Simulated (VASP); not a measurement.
# Ba2SO: single point with PBE

The system is Ba2SO.

```
CELL_PARAMETERS angstrom
4.29302 0.00000 0.00000
0.00000 4.29302 0.00000
0.00000 0.00000 6.07753
ATOMIC_POSITIONS crystal
O 0.00000 0.00000 0.00000
Ba 0.00000 0.00000 0.50000
Ba 0.50000 0.50000 0.00000
S 0.50000 0.50000 0.50000
```

```yaml
Program: VASP 6.6.1
Task: single point
Functional: PBE
Potentials_or_basis: VASP PAW PBE potentials, release 64 (O, Ba_sv, S)
Cutoff: 600 eV
k_mesh: 2 × 2 × 2
Occupations: gaussian, width 0.01 eV
Spin: no spin polarisation
```

- Pressure: 2.2 GPa
- Band gap on the k mesh: 1.49 eV

Stress tensor (GPa, compression positive):
```
2.30 0.00 0.00
0.00 2.30 0.00
0.00 0.00 2.04
```

Levels at points of the mesh, in eV from the valence-band top:
```tsv
k point	band 12	band 13	band 14	band 15	band 16	band 17	band 18	band 19	band 20	band 21
(0.00, 0.00, 0.00)	-0.64	-0.64	-0.06	0.00	0.00	1.49	2.74	3.64	3.64	3.88
(0.50, 0.00, 0.00)	-1.95	-1.05	-1.02	-0.64	-0.25	3.58	4.66	4.67	5.00	5.06
(0.50, 0.50, 0.00)	-0.81	-0.67	-0.07	-0.07	-0.02	1.61	1.61	4.63	5.75	6.42
(0.00, 0.00, 0.50)	-0.81	-0.77	-0.77	-0.07	-0.07	1.86	3.04	3.83	4.70	4.77
(0.50, 0.00, 0.50)	-2.46	-2.07	-1.02	-0.86	-0.72	4.47	4.83	5.54	5.77	5.96
(0.50, 0.50, 0.50)	-0.99	-0.99	-0.69	-0.22	-0.22	3.40	3.40	4.45	4.45	5.41
```

It took 14 s on 1 thread of Intel Xeon 8481C, on a shared host, peak memory 0.25 GiB.

Caveat: the k points lie up to 0.73 Å⁻¹ apart; spin-orbit coupling is left out, which moves the levels of the heavy elements. A k mesh can miss the band edges.
